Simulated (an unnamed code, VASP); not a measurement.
# One calculation of Cu, two programs

```
Cu
1.0
    -3.61500    3.61500    0.00000
    -3.61500    0.00000    3.61500
     0.00000    3.61500    3.61500
Cu
8
Direct
  0.95851 0.95851 0.04149
  0.50000 0.00000 0.00000
  0.00000 0.50000 0.00000
  0.00000 0.00000 0.50000
  0.50000 0.50000 0.00000
  0.50000 0.00000 0.50000
  0.00000 0.50000 0.50000
  0.50000 0.50000 0.50000
```

Alike in both runs: task single point; functional PBE; k mesh 12 × 12 × 12; occupations gaussian, width 0.15 eV; no spin polarisation.

|  | VASP | unnamed code |
| --- | --- | --- |
| version | VASP 6.6.1 | unnamed code |
| potentials or method | VASP PAW PBE potentials, release 64 (Cu) | scalar-relativistic, plane waves, PAW |
| plane-wave cutoff (eV) | 520 | 420 |
| valence electrons in the cell | 88 | 152 |

The unnamed code gave:

```
gap on the k mesh at the Fermi level (eV)                     : none
pressure (GPa)                                                : 3.7
traceless stress, the component that is largest in VASP (GPa) : -0.16
rms of the force components (eV/Å)                            : 0.577
```

Task: What did VASP give for the same quantities?

Result: gap on the k mesh at the Fermi level (eV): none; pressure (GPa): 4.2; traceless stress, the component that is largest in VASP (GPa): -0.15; rms of the force components (eV/Å): 0.579.

Atom by atom the forces differ by 0.002 eV/Å (rms over components). A gap of «none» marks a metal or a gap that the smearing closes. The functional is the same, so the differences come from potentials, cutoffs and numerics. VASP's potentials hold 88 valence electrons a cell and the unnamed code's 152, so a difference there can come from the potentials and not from the codes.

How long it took:

- unnamed code: 61 s of wall time on 2 threads of an Intel Xeon Platinum 8375C (Ice Lake), started by `dft run input.yaml --threads 2 --pin off --max-ram 5120MiB --backend cpu --events-out ev --progress --plain --runs-dir out`.

Each run was timed once on a host shared with other jobs, which can slow it. A run may also have computed things that aren't shown. The unnamed code was a development build. These times show the scale of the cost.
